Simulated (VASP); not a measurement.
# SiNi3 (Pm-3m) in VASP: notebook

Runs on SiNi3. Level: PBEsol. Tasks: single point, relaxation of cell and atoms.

All numbers are computed with VASP 6.6.1; they aren't measurements. Logs are shortened: lines on timing, memory, paths and dates and some standing lists are left out, and cuts for length are marked.

## (1) The cell of the first run

Symmetry: Pm-3m, No. 221, cubic system. The conventional cell has a = 3.461 Å, b = 3.461 Å, c = 3.461 Å, α = 90.00°, β = 90.00°, γ = 90.00°. Within 3.2 Å of Si (site symmetry m-3m) lie 12 Ni at 2.45 Å. Within 3.2 Å of Ni (site symmetry 4/mmm) lie 4 Si at 2.45 Å and 8 Ni at 2.45 Å.

## (2) Single point, PBEsol

File INCAR:

```
SYSTEM = SiNi3
  PREC = Accurate
  ENCUT = 520
  EDIFF = 1E-7
  ISMEAR = 0
  SIGMA = 0.1
  LREAL = .FALSE.
  LASPH = .TRUE.
  NELM = 80
  ALGO = Normal
  ISIF = 2
  LWAVE = .FALSE.
  LCHARG = .FALSE.
  GGA = PS
  NBANDS = 25
```

File KPOINTS:

```
Automatic mesh
0
G
  12 12 12
  0 0 0
```

File POSCAR:

```
SiNi3
1.0
    3.4609413379      0.0000000000      0.0000000000
    0.0000000000      3.4609413379      0.0000000000
    0.0000000000      0.0000000000      3.4609413379
Si Ni
1 3
Direct
    0.0000000000      0.0000000000      0.0000000000
    0.0000000000      0.5000000000      0.5000000000
    0.5000000000      0.0000000000      0.5000000000
    0.5000000000      0.5000000000      0.0000000000
```

Potentials or basis: VASP PAW PBE potentials, release 64 (Si, Ni).

Run with:

```console
cat potpaw_PBE.64/Si/POTCAR potpaw_PBE.64/Ni/POTCAR > POTCAR
mpirun -np 1 vasp_std > vasp.out
```

OUTCAR:

```text
SYSTEM = SiNi3
   PREC = Accurate
   ENCUT = 520
   EDIFF = 1E-7
   ISMEAR = 0
   LREAL = .FALSE.
   LASPH = .TRUE.
   NELM = 80
   ISIF = 2
   GGA = PS

 ion  position               nearest neighbor table
   1  0.000  0.000  0.000-   2 2.45   3 2.45   4 2.45   2 2.45   3 2.45   2 2.45   4 2.45   2 2.45
                             3 2.45   4 2.45   3 2.45   4 2.45
   2  0.000  0.500  0.500-   1 2.45   3 2.45   4 2.45   1 2.45   4 2.45   1 2.45   3 2.45   1 2.45
                             3 2.45   4 2.45   4 2.45   3 2.45
   3  0.500  0.000  0.500-   1 2.45   2 2.45   4 2.45   1 2.45   4 2.45   2 2.45   4 2.45   4 2.45
                             1 2.45   2 2.45   1 2.45   2 2.45
   4  0.500  0.500  0.000-   1 2.45   2 2.45   3 2.45   2 2.45   3 2.45   1 2.45   3 2.45   3 2.45
                             1 2.45   2 2.45   2 2.45   1 2.45

  LATTYP: Found a simple cubic cell.
 ALAT       =     3.4609413379

  Lattice vectors:

 A1 = (   3.4609413379,   0.0000000000,   0.0000000000)
 A2 = (   0.0000000000,   3.4609413379,   0.0000000000)
 A3 = (   0.0000000000,   0.0000000000,   3.4609413379)

Analysis of symmetry for initial positions (statically):
=====================================================================
 Subroutine PRICEL returns:
 Original cell was already a primitive cell.

 Routine SETGRP: Setting up the symmetry group for a
 simple cubic supercell.

 Subroutine GETGRP returns: Found 48 space group operations
 (whereof 48 operations were pure point group operations)
 out of a pool of 48 trial point group operations.

The static configuration has the point symmetry O_h .

Analysis of symmetry for dynamics (positions and initial velocities):
=====================================================================
 Subroutine PRICEL returns:
 Original cell was already a primitive cell.

 Routine SETGRP: Setting up the symmetry group for a
 simple cubic supercell.

 Subroutine GETGRP returns: Found 48 space group operations
 (whereof 48 operations were pure point group operations)
 out of a pool of 48 trial point group operations.

The dynamic configuration has the point symmetry O_h .

 Subroutine INISYM returns: Found 48 space group operations
 (whereof 48 operations are pure point group operations),
 and found     1 'primitive' translations

----------------------------------------------------------------------------------------

                                     Primitive cell

  volume of cell :      41.4556

  direct lattice vectors                    reciprocal lattice vectors
     3.460941338  0.000000000  0.000000000     0.288938732  0.000000000  0.000000000
     0.000000000  3.460941338  0.000000000     0.000000000  0.288938732  0.000000000
     0.000000000  0.000000000  3.460941338     0.000000000  0.000000000  0.288938732

  length of vectors
     3.460941338  3.460941338  3.460941338     0.288938732  0.288938732  0.288938732

  position of ions in fractional coordinates (direct lattice)
     0.000000000  0.000000000  0.000000000
     0.000000000  0.500000000  0.500000000
     0.500000000  0.000000000  0.500000000
     0.500000000  0.500000000  0.000000000

  ion indices of the primitive-cell ions
   primitive index   ion index
                 1           1
                 2           2
                 3           3
                 4           4

----------------------------------------------------------------------------------------

 KPOINTS: Automatic mesh

Automatic generation of k-mesh.
 Grid dimensions read from file:
 generate k-points for:   12   12   12

 Generating k-lattice:

  Cartesian coordinates                     Fractional coordinates (reciprocal lattice)
     0.024078228  0.000000000  0.000000000     0.083333333  0.000000000  0.000000000
     0.000000000  0.024078228  0.000000000     0.000000000  0.083333333  0.000000000
     0.000000000  0.000000000  0.024078228     0.000000000  0.000000000  0.083333333

  Length of vectors
     0.024078228  0.024078228  0.024078228

  Shift w.r.t. Gamma in fractional coordinates (k-lattice)
     0.000000000  0.000000000  0.000000000

 Subroutine IBZKPT returns following result:
 ===========================================

 Found     84 irreducible k-points:

 Following reciprocal coordinates:
            Coordinates               Weight
  0.000000  0.000000  0.000000      1.000000
  0.083333  0.000000  0.000000      6.000000
  0.166667  0.000000  0.000000      6.000000
  0.250000  0.000000  0.000000      6.000000
  0.333333  0.000000  0.000000      6.000000
  0.416667  0.000000  0.000000      6.000000
[... 16 lines left out ...]
  0.333333  0.333333  0.000000     12.000000
  0.416667  0.333333  0.000000     24.000000
 [... further k-points ...]
   k-points           NKPTS =     84   k-points in BZ     NKDIM =     84   number of bands    NBANDS=     25
   number of dos      NEDOS =    301   number of ions     NIONS =      4
   total plane-waves  NPLWV =  21952
   dimension x,y,z NGX =    28 NGY =   28 NGZ =   28
   dimension x,y,z NGXF=    56 NGYF=   56 NGZF=   56
   ions per type =               1   3
   NGX,Y,Z   is equivalent  to a cutoff of  13.45, 13.45, 13.45 a.u.
   NGXF,Y,Z  is equivalent  to a cutoff of  26.90, 26.90, 26.90 a.u.
 SYSTEM =  SiNi3
   PREC   = accura    normal or accurate (medium, high low for compatibility)
   ISTART =      0    job   : 0-new  1-cont  2-samecut
   ICHARG =      2    charge: 1-file 2-atom 10-const
   ISPIN  =      1    spin polarized calculation?
   LNONCOLLINEAR =      F non collinear calculations
   LSORBIT =      F    spin-orbit coupling
   LASPH  =      T    aspherical Exc in radial PAW
   ENCUT  =  520.0 eV  38.22 Ry    6.18 a.u.   6.44  6.44  6.44*2*pi/ulx,y,z
   NELM   =     80;   NELMIN=  2; NELMDL= -5     # of ELM steps
   EDIFF  = 0.1E-06   stopping-criterion for ELM
   LREAL  =      F    real-space projection
   EDIFFG = 0.1E-05   stopping-criterion for IOM
   NSW    =      0    number of steps for IOM
   IBRION =     -1    ionic relax: 0-MD 1-quasi-New 2-CG
   NFREE  =      0    steps in history (QN), initial steepest desc. (CG)
   ISIF   =      2    stress and relaxation
   ISYM   =      2    0-nonsym 1-usesym 2-fastsym
   POTIM  = 0.5000    time-step for ionic-motion
   TEBEG  =    0.0;   TEEND  =   0.0 temperature during run
   PSTRESS=    0.0 pullay stress
   NELECT =      34.0000    total number of electrons
   NUPDOWN=      -1.0000    fix difference up-down
   EMIN   =  10.00;   EMAX   =-10.00  energy-range for DOS
   EFERMI =   0.00;   METHOD = LEGACY
   ISMEAR =     0;   SIGMA  =   0.10  broadening in eV -4-tet -1-fermi 0-gaus
   EFERMI_NEDOS =   21; number of points for ismear=-14 and -15
   IALGO  =     38    algorithm
   IMIX   =      4    mixing-type and parameters
     AMIX     =   0.40;   BMIX     =  1.00
     AMIX_MAG =   1.60;   BMIX_MAG =  1.00
  volume/ion in A,a.u.               =      10.36        69.94
  Fermi-wavevector in a.u.,A,eV,Ry     =   1.532405  2.895826 31.950087  2.348265
  Thomas-Fermi vector in A             =   2.639616
   LORBIT       =      0    0 simple, 1 ext, 2 COOP (PROOUT), +10 PAW based schemes
   GGA     = PS    functional components
   LHFCALC =     F    Hartree Fock is set to
   AEXX    =    0.0000 exact exchange contribution
   IVDW    =     0    specifies the selected vdW correction
   LEPSILON=     F    determine dielectric tensor
   LRPA    =     F    only Hartree local field effects (RPA)
 non-spin polarized calculation
 Gauss-broadening in eV      SIGMA  =   0.10
  energy-cutoff  :      520.00
  volume of cell :       41.46
 maximum number of plane-waves:      1141
 NGX is ok and might be reduce to    28
   NGX = 13   NGY = 13   NGZ = 13

 number of electron      33.9999971 magnetization

 Free energy of the ion-electron system (eV)
  ---------------------------------------------------
  ext. energy  EPLUGINS =         0.00000000
  ---------------------------------------------------
  free energy    TOTEN  =       -26.29727324 eV

  energy without entropy =      -26.28732843  energy(sigma->0) =      -26.29230083

 E-fermi :  11.0978     XC(G=0): -13.4563

 val. band max:       11.0894952856   @ k =   0.0833   0.0833   0.0000
 cond. band min:      11.1249035113   @ k =   0.4167   0.4167   0.3333
 fundamental gap:      0.0354082258
 Fermi energy:        11.0977727499

 k-point     1 :       0.0000    0.0000    0.0000
  band No.  band energies     occupation
      1      -1.1422      2.00000
      2       5.9638      2.00000
      3       6.7919      2.00000
      4       6.7919      2.00000
      5       7.3388      2.00000
      6       7.3388      2.00000
[... 17 lines left out ...]
     24      21.9324      0.00000
     25      21.9324      0.00000

 k-point     2 :       0.0833    0.0000    0.0000
  band No.  band energies     occupation
      1      -1.0579      2.00000
      2       5.9846      2.00000
      3       6.6767      2.00000
      4       6.8526      2.00000
      5       7.3335      2.00000
      6       7.3335      2.00000
[... 17 lines left out ...]
     24      21.6615      0.00000
     25      21.7258      0.00000

 k-point     3 :       0.1667    0.0000    0.0000
  band No.  band energies     occupation
      1      -0.8083      2.00000
      2       5.8902      2.00000
      3       6.4482      2.00000
      4       7.0279      2.00000
      5       7.3133      2.00000
      6       7.3133      2.00000
[... 17 lines left out ...]
     24      20.7608      0.00000
     25      21.3307      0.00000

 k-point     4 :       0.2500    0.0000    0.0000
  band No.  band energies     occupation
      1      -0.4049      2.00000
      2       5.2556      2.00000
      3       6.5205      2.00000
      4       7.2716      2.00000
      5       7.2716      2.00000
      6       7.2962      2.00000
[... 17 lines left out ...]
     24      19.5230      0.00000
     25      21.5858      0.00000
[... 477 lines left out ...]
 k-point    22 :       0.5000    0.2500    0.0000
  band No.  band energies     occupation
      1       1.5781      2.00000
      2       3.7494      2.00000
      3       6.1291      2.00000
      4       7.0228      2.00000
      5       7.2951      2.00000
      6       7.9546      2.00000
[... 17 lines left out ...]
     24      21.0825      0.00000
     25      21.5125      0.00000

 k-point    23 :       0.3333    0.3333    0.0000
  band No.  band energies     occupation
      1       1.2506      2.00000
      2       5.1145      2.00000
      3       5.2285      2.00000
      4       7.0159      2.00000
      5       7.2905      2.00000
      6       7.8487      2.00000
[... 17 lines left out ...]
     24      21.2233      0.00000
     25      21.8449      0.00000

 k-point    24 :       0.4167    0.3333    0.0000
  band No.  band energies     occupation
      1       1.7285      2.00000
      2       4.4907      2.00000
      3       5.4292      2.00000
      4       6.9776      2.00000
      5       7.3702      2.00000
      6       8.0168      2.00000
[... 17 lines left out ...]
     24      21.2183      0.00000
     25      22.1825      0.00000

 [... further k-points ...]
[... 5 lines left out ...]
  --------------------------------------------------------------------------------------
  -------------------------------------------------------------------------------------
  Total        0.0361468      0.0361468      0.0361468     -0.0000000     -0.0000000      0.0000000
  in kB        1.3970029      1.3970029      1.3970029     -0.0000000     -0.0000000      0.0000000
  external PRESSURE =       1.3970029 kB  Pullay stress =       0.0000000 kB

 VOLUME and BASIS-vectors are now :
 -----------------------------------------------------------------------------
  energy-cutoff  :      520.00
  volume of cell :       41.46
      direct lattice vectors                 reciprocal lattice vectors
     3.460941338  0.000000000  0.000000000     0.288938732  0.000000000  0.000000000
     0.000000000  3.460941338  0.000000000     0.000000000  0.288938732  0.000000000
     0.000000000  0.000000000  3.460941338     0.000000000  0.000000000  0.288938732

 POSITION                                       TOTAL-FORCE (eV/Angst)
 -----------------------------------------------------------------------------------
      0.00000      0.00000      0.00000         0.000000      0.000000      0.000000
      0.00000      1.73047      1.73047         0.000000      0.000000      0.000000
      1.73047      0.00000      1.73047         0.000000      0.000000      0.000000
      1.73047      1.73047      0.00000         0.000000      0.000000      0.000000
 -----------------------------------------------------------------------------------
    total drift:                                0.000000      0.000000      0.000000

  FREE ENERGIE OF THE ION-ELECTRON SYSTEM (eV)
  ---------------------------------------------------
  free  energy   TOTEN  =       -26.2972732352 eV

  energy  without entropy=      -26.2873284294  energy(sigma->0) =      -26.29230083
```

Run time: 56 s. Hardware: 1 thread of Intel Xeon Platinum 8375C at 2.90GHz (Ice Lake), shared host; peak memory 0.2 GiB.

Results:

```
Free energy            : -26.2973 eV
Pressure               : 0.1 GPa
Band gap on the k mesh : zero (band 17 reaches 11.13 eV, above the bottom of band 18 at 10.88 eV)
```

Caveat: the PAW data sets were made with another functional, which shifts forces and pressure a little. Spin polarisation is off, so any magnetic state and its effect on volume and gap are missing.

(Continued in part 2 of 2.)
